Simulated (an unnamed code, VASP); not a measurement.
## One calculation of BN, two programs

Contents of INCAR:

```
ALGO = Normal
EDIFF = 1E-7
ENCUT = 520
ISIF = 2
ISMEAR = 0
LASPH = True
LCHARG = True
LELF = True
LREAL = False
LVHAR = True
LWAVE = False
NBANDS = 16
NELM = 60
PREC = Accurate
SIGMA = 0.05
```

File KPOINTS:

```
k-points
0
Gamma
  12 12 4
```

The input POSCAR:

```
BN
1.0
    2.3654962329      0.0000000000      0.0000000000
   -1.1827481164      2.0485798302      0.0000000000
    0.0000000000      0.0000000000      6.3253369267
B N
2 2
Direct
    0.3333333333      0.6666666667      0.2500000000
    0.6666666667      0.3333333333      0.7500000000
    0.3333333333      0.6666666667      0.7500000000
    0.6666666667      0.3333333333      0.2500000000
```

Input for the unnamed code:

```yaml
crystal:
  lattice:
    - [2.3654962329, 0.0, 0.0]
    - [-1.1827481164, 2.0485798302, 0.0]
    - [0.0, 0.0, 6.3253369267]
  atoms:
    - { symbol: B, position: [0.3333333333, 0.6666666667, 0.25] }
    - { symbol: B, position: [0.6666666667, 0.3333333333, 0.75] }
    - { symbol: "N", position: [0.3333333333, 0.6666666667, 0.75] }
    - { symbol: "N", position: [0.6666666667, 0.3333333333, 0.25] }
basis:
  ecutwfc: 520.0
kpoints:
  mp_grid: { grid: [12, 12, 4] }
hamiltonian:
  xc: lda
  pseudopotentials: { kind: paw, paw: { folder: soft_1 } }
scf:
  occupations: { method: gaussian, width: 0.05 }
output:
  forces: true
  stress: true
  eigenvalues: true
```

Alike in both runs: task single point; functional LDA; k mesh 12 × 12 × 4; occupations gaussian, width 0.05 eV; no spin polarisation.

|  | VASP | unnamed code |
| --- | --- | --- |
| version | VASP 6.6.1 | unnamed code |
| potentials or method | VASP PAW LDA potentials, release 64 (B, N), cutoff 520 eV | scalar-relativistic, plane waves, PAW |
| valence electrons in the cell | 16 | 16 |

The unnamed code gave:

| Item | Value |
| --- | --- |
| gap on the k mesh at the Fermi level (eV) | 4.25 |
| least direct gap on the mesh (eV) | 4.76 |

**Question.** What did VASP give for the same quantities?

**Answer.** gap on the k mesh at the Fermi level (eV): 4.23; least direct gap on the mesh (eV): 4.75.

LDA's correlation is that of Perdew and Zunger in VASP and of Perdew and Wang (1992) in the unnamed code.

Time and hardware:

|  | unnamed code | VASP |
| --- | --- | --- |
| wall time | 1.1 s | not given |
| run on | 1 thread | 1 core |
| processor | Intel Xeon 6975P-C (Granite Rapids) | Intel Xeon 6975P-C (Granite Rapids) |
| launch command | `dft run input.yaml --threads 1 --pin off --max-ram 2048MiB --backend cpu --events-out ev --progress --plain --runs-dir out` | `mpirun -np 1 vasp_std > vasp.out` |

Each run was timed once on a host shared with other jobs, which can slow it. A run may also have computed things that aren't shown. The unnamed code was a development build.
